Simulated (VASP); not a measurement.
A run of VASP 6.6.1 is set up as follows.

The input INCAR:

```
SYSTEM = GaP
  PREC = Accurate
  ENCUT = 520
  EDIFF = 1E-6
  ISMEAR = 0
  SIGMA = 0.02
  LREAL = .FALSE.
  LASPH = .TRUE.
  NELM = 100
  ALGO = Normal
  ISIF = 2
  LWAVE = .FALSE.
  LCHARG = .TRUE.
  LELF = .TRUE.
  LVHAR = .TRUE.
  NBANDS = 26
```

Contents of KPOINTS:

```
Automatic mesh
0
G
  8 6 8
  0 0 0
```

The input POSCAR:

```
GaP
1.0
    3.9554811087      0.0000000000      0.0000000000
    0.0000000000      5.5938950145      0.0000000000
    0.0000000000      0.0000000000      3.7015726938
Ga P
2 2
Direct
    0.0000000000      0.0000000000      0.0000000000
    0.5000000000      0.5000000000      0.4999921000
    0.5000000000      0.2500000000      0.0000000000
    0.0000000000      0.7500000000      0.4999921000
```

Potentials or basis: VASP PAW LDA potentials, release 64 (Ga_d, P).

Run with:

```bash
$ cat potpaw_LDA.64/Ga_d/POTCAR potpaw_LDA.64/P/POTCAR > POTCAR
$ mpirun -np 1 vasp_std > vasp.out
```

Estimate the pressure.

-3.1 GPa.

Estimate the band gap on the k mesh.

1.02 eV.

What does it give for the largest force?

0.419 eV/Å.

Forces in eV/Å, atoms in the order of the input:
```
Ga   0.000  0.419  0.000
Ga   0.000  0.419  0.000
P    0.000 -0.419  0.000
P    0.000 -0.419  0.000
```

A k mesh can miss the band edges. As with any semilocal functional, this LDA gap is likely too small.

Timing: the LDA single point behind this (4 atoms in its input) needed 2.2 min of wall time on one MPI rank of Intel Xeon Platinum 8488C (Sapphire Rapids). The host was shared with other jobs, which can slow a run.
